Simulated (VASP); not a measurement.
Wanted: the native input for a VASP 6.6.1 run.

| Item | Value |
| --- | --- |
| Task | single point |
| Functional | PBEsol |
| Potentials or basis | VASP PAW PBE potentials, release 64 (Ge_d, Sb, Te) |
| Cutoff | 520 eV |
| k mesh | 11 × 11 × 3 |
| Occupations | gaussian, width 0.15 eV |
| Spin | no spin polarisation |
| Dipole correction | no |
| Further INCAR settings | ALGO = Normal; EDIFF = 1e-06; NBANDS = 44 |

The structure of Ge2Sb2Te5 lies in POSCAR:

```
Ge2Sb2Te5
1.0
   -4.2017346381      0.0000000000      0.0000000000
   -2.1008673191     -3.6388089366      0.0000000000
    0.0000000000      0.0000000000     18.6060817248
Ge Sb Te
2 2 5
Direct
    1.0000000000      1.0000000000      0.7705403669
    0.0000000000      0.0000000000      0.1488408321
    0.3333333333      0.3333333333      0.5669769384
    0.6666666667      0.6666666667      0.3524042606
    0.0000000000      0.0000000000      0.4596905995
    0.3333333333      0.3333333333      0.2583996846
    0.6666666667      0.6666666667      0.6609815144
    0.3333333333      0.3333333333      0.8464578808
    0.6666666667      0.6666666667      0.0729233182
```

This cell differs from its parent crystal: the distance across one plane changed.

One way to write it, as run:

INCAR

```
SYSTEM = Ge2Sb2Te5
PREC = Accurate
ENCUT = 520
EDIFF = 1E-6
ISMEAR = 0
SIGMA = 0.15
LREAL = .FALSE.
LASPH = .TRUE.
NELM = 100
ALGO = Normal
ISIF = 2
LWAVE = .FALSE.
LCHARG = .FALSE.
GGA = PS
NBANDS = 44
```

KPOINTS

```
Automatic mesh
0
G
  11 11 3
  0 0 0
```

Potentials or basis: VASP PAW PBE potentials, release 64 (Ge_d, Sb, Te).

The run is started by

```sh
$ cat potpaw_PBE.64/Ge_d/POTCAR potpaw_PBE.64/Sb/POTCAR potpaw_PBE.64/Te/POTCAR > POTCAR
$ mpirun -np 1 vasp_std > vasp.out
```

It gave:

- Pressure: -0.5 GPa
- Largest force: 0.054 eV/Å
- Band gap on the k mesh: 0.10 eV (least direct gap 0.24 eV)

Caveat: the cell differs from its parent crystal (the distance across one plane changed); the PAW data sets were made with another functional, which shifts forces and pressure a little; spin-orbit coupling is left out, which moves the levels of the heavy elements; this functional lacks dispersion, which binds layers or chains, so the pressure and a relaxed spacing across them are unreliable.

Wall time 9.5 min on 1 thread of Intel(R) Xeon(R) Platinum 8488C (Sapphire Rapids), on a shared host, peak memory 0.67 GiB.
